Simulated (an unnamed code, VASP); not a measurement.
Al36H2N36O: VASP beside the unnamed code

```
Al N O H
1.0
     9.33600    0.00000    0.00000
     0.00000    9.96400    0.00000
     0.00000    0.00000   21.78850
Al N O H
36 36 1 2
Cartesian
  1.5560 0.0000 2.5000
  0.0000 2.4910 3.3984
  -0.0010 0.0574 5.2132
  1.5724 2.5350 6.0847
  1.5491 0.0512 7.9506
  0.0197 2.6514 8.5508
  1.5560 4.9820 2.5000
  0.0000 7.4730 3.3984
  -0.0003 5.0218 5.2166
  1.5531 7.5351 6.0538
  1.5201 4.9928 7.9181
  0.0021 7.6518 8.5282
  4.6680 0.0000 2.5000
  3.1120 2.4910 3.3984
  3.1120 0.0536 5.2107
  4.6513 2.5346 6.0855
  4.6754 0.0509 7.9516
  3.1114 2.4831 8.8508
  4.6680 4.9820 2.5000
  3.1120 7.4730 3.3984
  3.1122 5.0337 5.2013
  4.6708 7.5356 6.0541
  4.7035 4.9931 7.9188
  3.1119 7.6875 8.4896
  7.7800 0.0000 2.5000
  6.2240 2.4910 3.3984
  6.2249 0.0575 5.2133
  7.7801 2.5447 6.0737
  7.7797 0.0265 7.9654
  6.2050 2.6534 8.5500
  7.7800 4.9820 2.5000
  6.2240 7.4730 3.3984
  6.2241 5.0218 5.2169
  7.7800 7.5301 6.0631
  7.7807 4.9928 7.9784
  6.2223 7.6497 8.5285
  1.5560 1.8782 2.5000
  0.0000 4.3692 3.3984
  0.0037 1.9500 5.2368
  1.5705 4.4385 6.0803
  1.5719 1.9450 7.8941
  0.0067 4.4192 8.7471
  1.5560 6.8602 2.5000
  0.0000 9.3512 3.3984
  -0.0003 6.9166 5.2355
  1.5551 9.4228 6.0693
  1.5627 6.8923 7.9121
  0.0040 9.4075 8.7267
  4.6680 1.8782 2.5000
  3.1120 4.3692 3.3984
  3.1121 1.9404 5.2210
  4.6533 4.4381 6.0811
  4.6523 1.9451 7.8962
  3.1120 4.4035 8.7458
  4.6680 6.8602 2.5000
  3.1120 9.3512 3.3984
  3.1121 6.9243 5.2343
  4.6689 9.4233 6.0697
  4.6608 6.8922 7.9120
  3.1119 9.4321 8.7180
  7.7800 1.8782 2.5000
  6.2240 4.3692 3.3984
  6.2202 1.9500 5.2373
  7.7801 4.4394 6.0852
  7.7798 1.9287 7.9268
  6.2179 4.4210 8.7472
  7.7800 6.8602 2.5000
  6.2240 9.3512 3.3984
  6.2240 6.9166 5.2360
  7.7800 9.4243 6.0733
  7.7808 6.8974 7.9133
  6.2203 9.4055 8.7263
  3.1053 2.1452 10.5559
  3.1050 1.1980 10.7606
  3.1084 4.6701 9.7381
```

Alike in both runs: task single point; functional RPBE; k mesh 1 × 1 × 1; occupations gaussian, width 0.03 eV; no spin polarisation.

|  | VASP | unnamed code |
| --- | --- | --- |
| version | VASP 6.6.1 | unnamed code |
| potentials or method | VASP PAW PBE potentials, release 64 (Al, N, O, H) | scalar-relativistic, plane waves, PAW |
| plane-wave cutoff (eV) | 520 | 420 |
| valence electrons in the cell | 296 | 296 |

|  | VASP | unnamed code | unnamed code less VASP |
| --- | --- | --- | --- |
| rms of the force components (eV/Å) | 0.566 | 0.563 | -0.0022 |

VASP's potentials were made for PBE, not for RPBE.

The k mesh is coarse, so the values compare programs but aren't converged.

Time and hardware:

- unnamed code: 3.9 s of wall time on 1 NVIDIA H100 GPU, with 4 threads of an AMD EPYC 7R13 (Zen 3).

Each time is that of a single run on a shared host, so it is rough. A run may also have computed things that aren't shown. The unnamed code was a development build.
